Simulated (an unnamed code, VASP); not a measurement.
Two plane-wave programs on Pt

File INCAR:

```
SYSTEM = Pt
  PREC = Accurate
  ENCUT = 500
  EDIFF = 1E-7
  ISMEAR = -1
  SIGMA = 0.05
  LREAL = .FALSE.
  LASPH = .TRUE.
  NELM = 120
  ALGO = Normal
  ISIF = 3
  LWAVE = .FALSE.
  LCHARG = .FALSE.
  GGA = CA
  IBRION = 2
  NSW = 60
  EDIFFG = -0.005
  GGA_COMPAT = .FALSE.
  NELMIN = 4
```

KPOINTS

```
regular mesh
0
G
  19 19 19
  0 0 0
```

POSCAR

```
Pt
1.0
    0.0000000000      1.9474215318      1.9474215318
    1.9474215318      0.0000000000      1.9474215318
    1.9474215318      1.9474215318      0.0000000000
Pt
1
Direct
    0.0000000000      0.0000000000      0.0000000000
```

Input for the unnamed code:

```yaml
crystal:
  lattice:
    - [0.0, 1.9474215318, 1.9474215318]
    - [1.9474215318, 0.0, 1.9474215318]
    - [1.9474215318, 1.9474215318, 0.0]
  atoms:
    - { symbol: Pt, position: [0.0, 0.0, 0.0] }
kpoints:
  mp_grid: { grid: [19, 19, 19] }
scf:
  occupations: { method: fermi_dirac, width: 0.05 }
hamiltonian:
  xc: lda
  pseudopotentials: { kind: paw }
output:
  forces: true
  stress: true
relax:
  f_tol: 0.005
  max_steps: 40
  cell: {}
```

Alike in both runs: task relaxation of cell and atoms; functional LDA; k mesh 19 × 19 × 19; occupations fermi-dirac, width 0.05 eV; no spin polarisation.

```csv
,VASP,unnamed code
version,VASP 6.6.1,unnamed code
potentials or method,"VASP PAW LDA potentials, release 64 (Pt)","PAW with the unnamed code's default frozen-core files, scalar-relativistic"
plane-wave cutoff (eV),500,420
valence electrons in the cell,10,18
```

VASP gave:

```
relaxed volume (Å³/atom)                                                      : 14.80
relaxed length of the cell vector where the two differ most in proportion (Å) : 2.756
```

Question: Estimate the unnamed code's values.

Answer: Relaxed volume (Å³/atom): 14.76; relaxed length of the cell vector where the two differ most in proportion (Å): 2.753.

LDA's correlation is that of Perdew and Zunger in VASP and of Perdew and Wang (1992) in the unnamed code. VASP's potentials hold 10 valence electrons a cell and the unnamed code's 18, so a difference there can come from the potentials and not from the codes.

Spin-orbit coupling is off throughout.

Cost of the runs:

- unnamed code: 4.5 s of wall time on 2 threads of an Arm Neoverse V1, started by `dft run input.yaml --threads 2 --pin off --max-ram 4096MiB --backend cpu --events-out ev --progress --plain --runs-dir out`.

Each time is that of a single run on a shared host, so it is rough. The unnamed code's time covers its whole relaxation, of 4 steps. The unnamed code was a development build.
